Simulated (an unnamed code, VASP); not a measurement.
## Two plane-wave programs on H

```
H
1.0
     5.55573    0.00000    0.00000
    -2.77787    4.81140    0.00000
     0.00000    0.00000   22.53624
H
1
Cartesian
  2.7779 0.0000 14.2624
```

Alike in both runs: task single point; functional PBE; dispersion D3(BJ); k mesh 4 × 4 × 1; occupations gaussian, width 0.1 eV; collinear spin.

|  | VASP | unnamed code |
| --- | --- | --- |
| version | VASP 6.6.1 | unnamed code |
| potentials or method | VASP PAW PBE potentials, release 64 (H) | scalar-relativistic, plane waves, PAW |
| plane-wave cutoff (eV) | 520 | 420 |
| valence electrons in the cell | 1 | 1 |

```tsv
	VASP	unnamed code	unnamed code less VASP
gap on the k mesh at the Fermi level (eV)	7.18	7.18	-0.007
net moment per atom (μB)	1.00	1.00	0.000
size of the moment on the site where the two differ most (μB)	0.38	0.99	+0.613
```

Site moments also hang on the region over which each program counts them. The unnamed code's warnings: nearly empty spin channel levels not settled, published levels not confirmed, stability check not made.

How long it took:

- unnamed code: 2.3 s of wall time on 8 threads of an Intel Xeon Platinum 8488C (Sapphire Rapids), started by `dft run input.yaml --threads 8 --pin off --max-ram 20480MiB --backend cpu --events-out ev --progress --plain --runs-dir out`.

Each run was timed once on a shared host, so it is rough. A run may also have computed things that aren't shown. The unnamed code was a development build.
